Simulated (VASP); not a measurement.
Set up this calculation in VASP 6.6.1, as the native input.

```yaml
Task: relaxation of cell and atoms
Functional: PBE
Potentials_or_basis: VASP PAW PBE potentials, release 64 (Be, Cd, O)
Cutoff: 600 eV
k_mesh: 5 × 5 × 5
Occupations: gaussian, width 0.15 eV
Spin: no spin polarisation
Dipole_correction: no
Further_INCAR_settings: ALGO = Normal; EDIFF = 1e-07; IBRION = 2; EDIFFG = -0.08; NSW = 36; ISIF = 3
```

The structure of BeCdO2 lies in POSCAR:

```
BeCdO2
1.0
    1.5001847200      0.8661320500      6.1176939500
   -1.5001847200      0.8661320500      6.1176939500
    0.0000000000     -1.7322641000      6.1176939500
Be Cd O
1 1 2
Direct
    0.5000000000      0.5000000000      0.5000000000
    0.0000000000      0.0000000000      0.0000000000
    0.1112000000      0.1112000000      0.1112000000
    0.8888000000      0.8888000000      0.8888000000
```

The cell was generated, and may not be a known phase.

These files were run (other wordings do the same):

INCAR

```
SYSTEM = BeCdO2
ALGO = Normal
EDIFF = 1E-7
EDIFFG = -0.08
ENCUT = 600
GGA = PE
GGA_COMPAT = .False.
IBRION = 2
ISIF = 3
ISMEAR = 0
LASPH = .True.
LCHARG = .False.
LREAL = .False.
LWAVE = .False.
NELM = 120
NELMIN = 4
NSW = 36
PREC = Accurate
SIGMA = 0.15
```

KPOINTS

```
k-points
0
Gamma
  5 5 5
  0 0 0
```

Potentials or basis: VASP PAW PBE potentials, release 64 (Be, Cd, O).

Command:

```console
$ cat potpaw_PBE.64/Be/POTCAR potpaw_PBE.64/Cd/POTCAR potpaw_PBE.64/O/POTCAR > POTCAR
$ mpirun -np 1 vasp_std > vasp.out
```

It gave:

```json
{"Relaxed volume": "10.77 Å³/atom", "Relaxed cell": "a = 6.079 Å, b = 6.079 Å, c = 6.079 Å, α = 27.78°, β = 27.78°, γ = 27.78°", "Space group after relaxing (to 0.1 Å)": "R-3m (No. 166)", "Energy gained by relaxing": "70.6 meV/atom", "Ionic steps": "6", "Pressure after relaxing": "-0.4 GPa", "Largest force after relaxing": "0.006 eV/Å", "Band gap on the k mesh": "0.67 eV (least direct gap 1.07 eV)"}
```

Caveat: the k points lie up to 0.50 Å⁻¹ apart in the final cell; semilocal functionals underestimate gaps, and a narrow one can read as zero.

Wall time 7 min on 1 thread of Intel Xeon 8481C, on a shared host, peak memory 0.44 GiB.
